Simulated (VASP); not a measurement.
# ZnSO in VASP: relaxation of the atoms with PBE+D3(BJ)

Aim: the relaxation of the atoms of ZnSO with PBE+D3(BJ).

All numbers are computed with VASP 6.6.1; they aren't measurements. Logs are shortened: lines on timing, memory, paths and dates and some standing lists are left out, and cuts for length are marked.

## 1. The cell of the first run

The cell holds a slab with vacuum, 3 atoms: a = 3.272 Å, b = 3.272 Å, c = 15.500 Å, α = 90.00°, β = 90.00°, γ = 120.00°.

## 2. Relaxation of the atoms, PBE+D3(BJ), collinear spin

Input file INCAR:

```
SYSTEM = ZnSO
ALGO = Normal
DIPOL = 0.5 0.5 0.312
EDIFF = 1E-7
EDIFFG = -0.025
ENCUT = 520
GGA = PE
GGA_COMPAT = .False.
IBRION = 2
IDIPOL = 3
ISIF = 2
ISMEAR = 0
ISPIN = 2
IVDW = 12
LASPH = .True.
LCHARG = .False.
LDIPOL = .True.
LORBIT = 11
LREAL = .False.
LWAVE = .False.
MAGMOM = 0 0 2
NELM = 200
NELMDL = -8
NELMIN = 4
NSW = 36
PREC = Accurate
SIGMA = 0.05
```

Input file KPOINTS:

```
k-points
0
Gamma
  9 9 1
  0 0 0
```

Input file POSCAR:

```
ZnSO
1.0
    3.2718507615      0.0000000000      0.0000000000
   -1.6359253808      2.8335058768      0.0000000000
    0.0000000000      0.0000000000     15.5000000000
Zn O S
1 1 1
Selective dynamics
Direct
    0.3333333333      0.6666666667      0.2580645161  F F F
    0.6666666667      0.3333333333      0.2580645161  F F F
    0.6666666667      1.3333333333      0.4200392187  F F T
```

Potentials or basis: VASP PAW PBE potentials, release 64 (Zn, O, S).

Started as:

```bash
cat potpaw_PBE.64/Zn/POTCAR potpaw_PBE.64/O/POTCAR potpaw_PBE.64/S/POTCAR > POTCAR
mpirun -np 1 vasp_std > vasp.out
```

OUTCAR:

```text
SYSTEM = ZnSO
   EDIFF = 1E-7
   EDIFFG = -0.025
   ENCUT = 520
   GGA = PE
   IBRION = 2
   ISIF = 2
   ISMEAR = 0
   ISPIN = 2
   IVDW = 12
   LASPH = .True.
   LORBIT = 11
   LREAL = .False.
   NELM = 200
   NELMDL = -8
   NELMIN = 4
   NSW = 36
   PREC = Accurate
 IVDW          = 12

 ion  position               nearest neighbor table
   1  0.333  0.667  0.258-   2 1.89   2 1.89   2 1.89
   2  0.667  0.333  0.258-   1 1.89   1 1.89   1 1.89
   3  0.667  0.333  0.420-

  LATTYP: Found a hexagonal cell.
 ALAT       =     3.2718507615
 C/A-ratio  =     4.7373798898

  Lattice vectors:

 A1 = (   3.2718507615,   0.0000000000,   0.0000000000)
 A2 = (  -1.6359253808,   2.8335058768,   0.0000000000)
 A3 = (   0.0000000000,   0.0000000000,  15.5000000000)

Analysis of symmetry for initial positions (statically):
=====================================================================
 Subroutine PRICEL returns:
 Original cell was already a primitive cell.

 Routine SETGRP: Setting up the symmetry group for a
 hexagonal supercell.

 Subroutine GETGRP returns: Found  6 space group operations
 (whereof  6 operations were pure point group operations)
 out of a pool of 24 trial point group operations.

The static configuration has the point symmetry C_3v.

Analysis of symmetry for dynamics (positions and initial velocities):
=====================================================================
 Subroutine PRICEL returns:
 Original cell was already a primitive cell.

 Routine SETGRP: Setting up the symmetry group for a
 hexagonal supercell.

 Subroutine GETGRP returns: Found  6 space group operations
 (whereof  6 operations were pure point group operations)
 out of a pool of 24 trial point group operations.

The dynamic configuration has the point symmetry C_3v.

Analysis of constrained symmetry for selective dynamics:
=====================================================================
 Subroutine PRICEL returns:
 Original cell was already a primitive cell.

 Routine SETGRP: Setting up the symmetry group for a
 hexagonal supercell.

 Subroutine GETGRP returns: Found  6 space group operations
 (whereof  6 operations were pure point group operations)
 out of a pool of 24 trial point group operations.

The constrained configuration has the point symmetry C_3v.

[... 127 lines left out ...]
   LHFCALC =     F    Hartree Fock is set to
   AEXX    =    0.0000 exact exchange contribution
   IVDW    =    12    specifies the selected vdW correction
   LEPSILON=     F    determine dielectric tensor
   LRPA    =     F    only Hartree local field effects (RPA)
 conjugate gradient relaxation of ions
 spin polarized calculation
 Gauss-broadening in eV      SIGMA  =   0.05
  energy-cutoff  :      520.00
  volume of cell :      143.70
 maximum number of plane-waves:      3906
   NGX = 13   NGY = 13   NGZ = 57

 dipolmoment           0.000000      0.000000     -0.006762 electrons x Angstroem

--------------------------------------- Ionic step        1  -------------------------------------------

 number of electron      24.0000004 magnetization       1.4389462

 Free energy of the ion-electron system (eV)
  ---------------------------------------------------
  ext. energy  EPLUGINS =         0.00000000
  ---------------------------------------------------
  free energy    TOTEN  =       -10.38818624 eV

  energy without entropy =      -10.38585562  energy(sigma->0) =      -10.38702093

------------------------ aborting loop because EDIFF is reached ----------------------------------------

 Edisp (eV)   -0.44419

 E8    (eV) :    -0.1748
[... 196 lines left out ...]
--------------------------------------- Ionic step        6  -------------------------------------------

 number of electron      24.0000003 magnetization       1.1471435

 dipolmoment           0.000000      0.000000      0.089134 electrons x Angstroem

 Free energy of the ion-electron system (eV)
  ---------------------------------------------------
  ext. energy  EPLUGINS =         0.00000000
  ---------------------------------------------------
  free energy    TOTEN  =       -10.47890361 eV

  energy without entropy =      -10.47535803  energy(sigma->0) =      -10.47713082

 E-fermi :  -2.9502     XC(G=0):  -4.1944

 val. band max:       -2.9699803319   @ k =   0.2222   0.1111   0.0000
 cond. band min:      -2.8360484466   @ k =   0.3333   0.0000   0.0000
 fundamental gap:      0.1339318853
 Fermi energy:        -2.9501796747

 spin component 1

 k-point     1 :       0.0000    0.0000    0.0000
  band No.  band energies     occupation
      1     -21.1508      1.00000
      2     -15.6013      1.00000
      3      -9.6299      1.00000
      4      -9.6299      1.00000
      5      -8.2070      1.00000
      6      -8.1625      1.00000
[... 216 lines left out ...]
      3      -9.1814      1.00000
      4      -8.7228      1.00000
      5      -8.3680      1.00000
      6      -8.2973      1.00000
[... 9 lines left out ...]
     16       5.0584      0.00000
     17       5.7844      0.00000
 Fermi energy:        -2.9501796747

 spin component 2

 k-point     1 :       0.0000    0.0000    0.0000
  band No.  band energies     occupation
      1     -20.9881      1.00000
      2     -14.6442      1.00000
      3      -9.6066      1.00000
      4      -9.6066      1.00000
      5      -8.1925      1.00000
      6      -8.1570      1.00000
[... 219 lines left out ...]
      6      -8.2911      1.00000
[... 9 lines left out ...]
     16       5.3112      0.00000
     17       5.8794      0.00000

------------------------ aborting loop because EDIFF is reached ----------------------------------------

 vacuum level on the upper side and lower side of the slab       (xc-potential included)         0.841        -0.843

 Edisp (eV)   -0.41788

 E8    (eV) :    -0.1638

  FORCE on cell =-STRESS in cart. coord.  units (eV):
  Direction    XX          YY          ZZ          XY          YZ          ZX
  --------------------------------------------------------------------------------------
  -------------------------------------------------------------------------------------
  Total      -1.84748    -1.84748    -0.05614     0.00000     0.00000     0.00000
  in kB     -20.59872   -20.59872    -0.62599     0.00000     0.00000     0.00000
  external pressure =      -13.94 kB  Pullay stress =        0.00 kB
[... 18 lines left out ...]
  FREE ENERGIE OF THE ION-ELECTRON SYSTEM (eV)
  ---------------------------------------------------
  free  energy   TOTEN  =       -10.8967792624 eV

  energy  without entropy=      -10.8932336856  energy(sigma->0) =      -10.89500647

 reached required accuracy - stopping structural energy minimisation

 vacuum level on the upper side and lower side of the slab         3.518         1.694

 total charge

# of ion       s       p       d       tot
------------------------------------------
    1        0.495   0.482   9.883  10.859
    2        1.551   3.441   0.000   4.993
    3        1.414   2.035   0.000   3.450
--------------------------------------------------
tot          3.461   5.958   9.883  19.302

 magnetization (x)

# of ion       s       p       d       tot
------------------------------------------
    1       -0.004  -0.004   0.006  -0.002
    2        0.003   0.100   0.000   0.103
    3        0.018   0.635   0.000   0.653
--------------------------------------------------
tot          0.017   0.731   0.006   0.754
```

CONTCAR:

```text
ZnSO
   1.00000000000000
     3.2718507615000001    0.0000000000000000    0.0000000000000000
    -1.6359253808000001    2.8335058767999999    0.0000000000000000
     0.0000000000000000    0.0000000000000000   15.5000000000000000
  Zn              O               S
     1     1     1
Selective dynamics
Direct
     0.3333333332999970    0.6666666667000030    0.2580645160999993   F   F   F
     0.6666666667000030    0.3333333332999970    0.2580645160999993   F   F   F
     0.6666666667000030    0.3333333332999970    0.4454072669295630   F   F   T

  0.00000000E+00  0.00000000E+00  0.00000000E+00
  0.00000000E+00  0.00000000E+00  0.00000000E+00
  0.00000000E+00  0.00000000E+00  0.00000000E+00
```

Wall time 8.8 min (1 thread of Intel Xeon 8259CL, shared host); peak memory 0.34 GiB.

Results:

```yaml
Free_energy: -10.8968 eV
Energy_gained_by_relaxing: 21.5 meV/atom
Ionic_steps: 6
Net_moment: 1.15 μB per cell
Site_moments: Zn -0.00; O +0.10; S +0.65 μB
Valence_electrons_inside_the_program's_atomic_spheres: Zn 10.86; O 4.99; S 3.45
Dispersion_energy_per_atom: -0.139 eV
```

The path:
```tsv
step	energy change (eV)	largest force on free atoms (eV/Å)	pressure (GPa)
1	0.0000	0.4529	-0.02
2	-0.0095	0.4223	-0.15
3	-0.0335	0.3023	-0.45
4	-0.0573	0.0930	-0.86
5	-0.0619	0.0674	-1.09
6	-0.0644	0.0079	-1.39
```

Final structure:
```
CELL_PARAMETERS angstrom
3.27185 0.00000 0.00000
-1.63593 2.83351 0.00000
0.00000 0.00000 15.50000
ATOMIC_POSITIONS crystal
Zn 0.33333 0.66667 0.25806
O 0.66667 0.33333 0.25806
S 0.66667 0.33333 0.44541
```

Levels at points of the mesh, in eV from the Fermi level:
Spin up:
| k point | band 9 | band 10 | band 11 | band 12 | band 13 | band 14 | band 15 | band 16 | band 17 |
| --- | --- | --- | --- | --- | --- | --- | --- | --- | --- |
| (0.00, 0.00, 0.00) | -1.75 | -0.57 | -0.57 | 0.92 | 0.92 | 1.66 | 4.42 | 5.50 | 6.55 |
Spin down:
| k point | band 7 | band 8 | band 9 | band 10 | band 11 | band 12 | band 13 | band 14 | band 15 | band 16 |
| --- | --- | --- | --- | --- | --- | --- | --- | --- | --- | --- |
| (0.00, 0.00, 0.00) | -5.21 | -3.35 | -0.87 | -0.50 | -0.50 | 1.79 | 1.81 | 1.81 | 4.45 | 5.58 |
